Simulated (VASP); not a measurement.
A run of VASP 6.6.1:

INCAR

```
PREC = Accurate
ENCUT = 520
EDIFF = 1E-7
ISMEAR = 0
SIGMA = 0.02
LREAL = F
LASPH = T
NELM = 100
ALGO = Normal
ISIF = 2
LWAVE = F
LCHARG = F
GGA = PE
NBANDS = 35
```

The input KPOINTS:

```
regular mesh
0
Gamma
  12 12 2
```

The input POSCAR:

```
WSe2
1.0
    3.3209904100      0.0000000000      0.0000000000
   -1.6604952050      2.8760620608      0.0000000000
    0.0000000000      0.0000000000     15.0429373666
W Se
2 4
Direct
    0.6666666667      0.3333333333      0.7500000000
    0.3333333333      0.6666666667      0.2500000000
    0.3333333333      0.6666666667      0.8615489689
    0.6666666667      0.3333333333      0.3615489689
    0.3333333333      0.6666666667      0.6384510311
    0.6666666667      0.3333333333      0.1384510311
```

Potentials or basis: VASP PAW PBE potentials, release 64 (W_sv, Se).

Command:

```bash
$ cat potpaw_PBE.64/W_sv/POTCAR potpaw_PBE.64/Se/POTCAR > POTCAR
$ mpirun -np 1 vasp_std > vasp.out
```

Hardware: 1 thread of Intel Xeon 8259CL, on a shared host.

**Question.** Estimate the wall time of this run.

**Answer.** It took 6.9 min on 1 thread of Intel Xeon 8259CL, on a shared host, peak memory 0.38 GiB. Counts: scf iterations 16, k points 38.
